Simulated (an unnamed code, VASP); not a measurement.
## TiO2: VASP beside the unnamed code

File INCAR:

```
PREC = Accurate
ENCUT = 600
EDIFF = 1E-6
ISMEAR = 0
SIGMA = 0.1
LREAL = F
LASPH = T
NELM = 150
ALGO = Normal
ISIF = 3
LWAVE = F
LCHARG = F
LMAXMIX = 4
LDAU = T
LDAUTYPE = 2
LDAUL = 2 -1
LDAUU = 4 0
LDAUJ = 0 0
LDAUPRINT = 1
GGA = PE
IBRION = 2
NSW = 100
EDIFFG = -0.05
```

File KPOINTS:

```
regular mesh
0
Gamma
  8 8 8
```

POSCAR

```
TiO2
1.0
   -1.8925000000      1.8925000000      4.7570000000
    1.8925000000     -1.8925000000      4.7570000000
    1.8925000000      1.8925000000     -4.7570000000
Ti O
2 4
Direct
    0.0000000000      0.0000000000      0.0000000000
    0.7500000000      0.2500000000      0.5000000000
    0.2066000000      0.2066000000      0.0000000000
    0.9566000000      0.4566000000      0.5000000000
    0.5434000000      0.0434000000      0.5000000000
    0.7934000000      0.7934000000      0.0000000000
```

Input for the unnamed code:

```yaml
crystal:
  lattice:
    - [-1.8925, 1.8925, 4.757]
    - [1.8925, -1.8925, 4.757]
    - [1.8925, 1.8925, -4.757]
  atoms:
    - { symbol: Ti, position: [0.0, 0.0, 0.0] }
    - { symbol: Ti, position: [0.75, 0.25, 0.5] }
    - { symbol: O, position: [0.2066, 0.2066, 0.0] }
    - { symbol: O, position: [0.9566, 0.4566, 0.5] }
    - { symbol: O, position: [0.5434, 0.0434, 0.5] }
    - { symbol: O, position: [0.7934, 0.7934, 0.0] }
basis:
  ecutwfc: 420
kpoints:
  mp_grid: { grid: [8, 8, 8] }
hamiltonian:
  xc: pbe
  hubbard: { sites: [{ species: Ti, l: d, u_eff: 4.0 }] }
scf:
  occupations: { method: gaussian, width: 0.1 }
output:
  forces: true
  stress: true
  eigenvalues: true
relax:
  adjacent_minimum: "off"
  f_tol: 0.05
  max_steps: 80
  cell: { stress_tol: 0.5 }
```

Alike in both runs: task relaxation of cell and atoms; functional PBE; k mesh 8 × 8 × 8; occupations gaussian, width 0.1 eV; no spin polarisation; Hubbard terms Ti d U = 4.0 eV.

|  | VASP | unnamed code |
| --- | --- | --- |
| version | VASP 6.6.1 | unnamed code |
| potentials or method | VASP PAW PBE potentials, release 64 (Ti_sv, O) | scalar-relativistic, plane waves, PAW |
| plane-wave cutoff (eV) | 600 | 420 |
| valence electrons in the cell | 48 | 48 |

VASP gave:

| Item | Value |
| --- | --- |
| gap on the k mesh at the Fermi level, each at its own relaxed structure (eV) | 2.57 |
| relaxed volume (Å³/atom) | 12.06 |
| relaxed length of the cell vector where the two differ most in proportion (Å) | 5.570 |

**Question.** Which values does the unnamed code return?

**Answer.** gap on the k mesh at the Fermi level, each at its own relaxed structure (eV): 2.65; relaxed volume (Å³/atom): 11.88; relaxed length of the cell vector where the two differ most in proportion (Å): 5.585.

The programs project onto different local orbitals, so the same U acts differently, and such runs can settle in different states.

How long it took:

- unnamed code: 54 s of wall time on 1 thread of an Arm Neoverse V2, started by `dft run input.yaml --threads 1 --pin off --max-ram 2560MiB --backend cpu --events-out ev --progress --plain --runs-dir out`.

Each run was timed once on a shared host, so it is rough. The unnamed code's time covers its whole relaxation, of 7 steps. The unnamed code was a development build.
